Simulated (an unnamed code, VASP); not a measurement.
# One calculation of TiO2, two programs

```
CELL_PARAMETERS angstrom
2.61764 -2.61765 -0.02016
2.61764 2.61765 -0.02016
-2.58234 0.00000 4.85010
ATOMIC_POSITIONS crystal
Ti 0.12499 0.87501 0.25000
Ti 0.87501 0.12499 0.75000
O 0.33113 0.08113 0.66227
O 0.66887 0.91887 0.33773
O 0.91887 0.66887 0.83773
O 0.08113 0.33113 0.16227
```

Change from the starting cell: strain -0.025 along x and y, +0.000 along z, atoms carried along.

Alike in both runs: task single point; functional r2SCAN; k mesh 6 × 6 × 6; occupations gaussian, width 0.05 eV; no spin polarisation; Hubbard terms Ti d U = 4.0 eV.

|  | VASP | unnamed code |
| --- | --- | --- |
| version | VASP 6.6.1 | unnamed code |
| potentials or method | VASP PAW PBE potentials, release 64 (Ti_sv, O) | scalar-relativistic, plane waves, PAW |
| plane-wave cutoff (eV) | 520 | 500 |
| valence electrons in the cell | 48 | 48 |

|  | VASP | unnamed code | unnamed code less VASP |
| --- | --- | --- | --- |
| gap on the k mesh at the Fermi level (eV) | 3.42 | 3.33 | -0.097 |
| least direct gap on the mesh (eV) | 3.73 | 3.62 | -0.109 |
| pressure (GPa) | 18.3 | 12.4 | -5.91 |
| traceless stress, the component that is largest in VASP (GPa) | -6.24 | -4.74 | +1.497 |
| rms of the force components (eV/Å) | 0.040 | 0.029 | -0.0107 |

VASP's potentials were made for PBE, not for r2SCAN. The programs project onto different local orbitals, so the same U acts differently, and such runs can settle in different states. Atom by atom the forces differ by 0.068 eV/Å (rms over components).

How long it took:

- unnamed code: 15 s of wall time on 2 threads of an Arm Neoverse V2, started by `dft run input.yaml --threads 2 --pin off --max-ram 5120MiB --backend cpu --events-out ev --progress --plain --runs-dir out`.

Each time is that of a single run on a host shared with other jobs, which can slow it. A run may also have computed things that aren't shown. The unnamed code was a development build.
